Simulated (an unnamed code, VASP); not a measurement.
# Si in VASP and in the unnamed code

```xyz
8
Lattice="-3.2503 3.2503 3.2503 3.2503 -3.2503 3.2503 3.2503 3.2503 -3.2503" Properties=species:S:1:pos:R:3 pbc="T T T"
Si    0.6726    0.6726    0.6726
Si   -0.6726    2.5776    0.6726
Si    0.6726   -0.6726    2.5776
Si    2.5776    0.6726   -0.6726
Si    2.5776    2.5776    2.5776
Si    0.6726    3.9229   -0.6726
Si   -0.6726    0.6726    3.9229
Si    3.9229   -0.6726    0.6726
```

Change from the starting cell: volume scaled by 0.94, ions relaxed.

Alike in both runs: functional PBE; k mesh 10 × 10 × 10; occupations fermi-dirac, width 0.05 eV; no spin polarisation.

The unnamed code relaxed the structure, and its values are those at the end. VASP's run is a single point on that final structure, the one shown.

|  | VASP | unnamed code |
| --- | --- | --- |
| version | VASP 6.6.1 | unnamed code |
| potentials or method | VASP PAW PBE potentials, release 64 (Si) | plane-wave PAW, scalar-relativistic |
| plane-wave cutoff (eV) | 520 | 420 |
| valence electrons in the cell | 32 | 32 |

VASP gave:

```
pressure (GPa)                     : 6.9
rms of the force components (eV/Å) : 0.013
```

Q: What did the unnamed code give for the same quantities?

A: Pressure (GPa): 7.0; rms of the force components (eV/Å): 0.011.

With one functional, cell and mesh, what is left measures potentials, basis and numerics. The unnamed code's warnings: stress scf threshold loose.

Run times:

- unnamed code: 24 s of wall time on 1 thread of an Intel Xeon 6975P-C (Granite Rapids), started by `dft run input.yaml --threads 1 --pin off --max-ram 3072MiB --backend cpu --events-out ev --progress --plain --runs-dir out`.

Each time is that of a single run on a shared host, so it is rough. The unnamed code's time covers its whole relaxation, of 4 steps. The unnamed code was a development build. These times show the scale of the cost.
